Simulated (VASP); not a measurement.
Write the native input for VASP 6.6.1 that does the following.

```
Task                   : single point
Functional             : PBE
Potentials or basis    : VASP PAW PBE potentials, release 64 (Nb_sv)
Cutoff                 : 520 eV
k mesh                 : 13 × 13 × 13
Occupations            : fermi-dirac, width 0.03 eV
Spin                   : no spin polarisation
Dipole correction      : no
Further INCAR settings : ALGO = Normal; EDIFF = 1e-06; NBANDS = 12
```

The structure of Nb lies in POSCAR:

```
Nb
1.0
    2.7525092996      0.0000000000      0.0000000000
    0.0000000000      2.7525092996      0.0000000000
    0.0000000000      0.0000000000      2.7525092996
Nb
1
Direct
    0.0000000000      0.0000000000      0.0000000000
```

This cell differs from its parent crystal: volume scaled by 1.04.

One way to write it, as run:

INCAR

```
SYSTEM = Nb
ALGO     = Normal         ! electronic algorithm
EDIFF    = 1E-6           ! SCF threshold, eV
ENCUT    = 520            ! plane-wave cutoff, eV
GGA      = PE             ! functional
ISIF     = 2              ! what is computed and relaxed
ISMEAR   = -1             ! smearing method
LASPH    = .TRUE.         ! aspherical terms in the spheres
LCHARG   = .FALSE.        ! write CHGCAR
LREAL    = .FALSE.        ! projectors in reciprocal space
LWAVE    = .FALSE.        ! write WAVECAR
NBANDS   = 12             ! bands
NELM     = 60             ! most SCF steps
PREC     = Accurate       ! precision mode
SIGMA    = 0.03           ! smearing width, eV
```

KPOINTS

```
k-points
0
G
  13 13 13
  0 0 0
```

Potentials or basis: VASP PAW PBE potentials, release 64 (Nb_sv).

Launch:

```sh
$ cat potpaw_PBE.64/Nb_sv/POTCAR > POTCAR
$ mpirun -np 1 vasp_std > vasp.out
```

It gave:

* Pressure: -5.0 GPa

Wall time 19 s on 1 thread of AMD EPYC 7R13, on a shared host, peak memory 0.1 GiB.
